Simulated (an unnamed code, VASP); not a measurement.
**TiNi: VASP beside the unnamed code**

```
Ti Ni
1.0
     2.98879    0.00000    0.00000
     0.00000    2.98879    0.00000
     0.00000    0.00000    2.98879
Ti Ni
1 1
Direct
  0.50000 0.50000 0.50000
  0.00000 0.00000 0.00000
```

Alike in both runs: functional r2SCAN; k mesh 14 × 14 × 14; occupations gaussian, width 0.1 eV; collinear spin.

The unnamed code relaxed the structure, and its values are those at the end. VASP's run is a single point on that final structure, the one shown.

|  | VASP | unnamed code |
| --- | --- | --- |
| version | VASP 6.6.1 | unnamed code |
| potentials or method | VASP PAW PBE potentials, release 64 (Ti_sv, Ni), cutoff 520 eV | scalar-relativistic, plane waves, PAW |
| valence electrons in the cell | 22 | 30 |

VASP gave:

* gap on the k mesh at the Fermi level (eV): none
* pressure (GPa): 0.5
* net moment per atom (μB): 0.00

Task: Estimate the unnamed code's values.

Result: gap on the k mesh at the Fermi level (eV): none; pressure (GPa): 0.0; net moment per atom (μB): 0.00.

VASP's potentials were made for PBE, not for r2SCAN. A gap of «none» marks a metal or a gap that the smearing closes. The functional is the same, so the differences come from potentials, cutoffs and numerics. VASP's potentials hold 22 valence electrons a cell and the unnamed code's 30, so a difference there can come from the potentials and not from the codes. The unnamed code's warnings: seeded moment not kept.

Cost of the runs:

- unnamed code: 97 s of wall time on 1 thread of an Intel Xeon Platinum 8488C (Sapphire Rapids), started by `dft run input.yaml --threads 1 --pin off --max-ram 2560MiB --backend cpu --events-out ev --progress --plain --runs-dir out`.

Each run was timed once on a host shared with other jobs, which can slow it. The unnamed code's time covers its whole relaxation, of 4 steps. The unnamed code was a development build. These times show the scale of the cost.
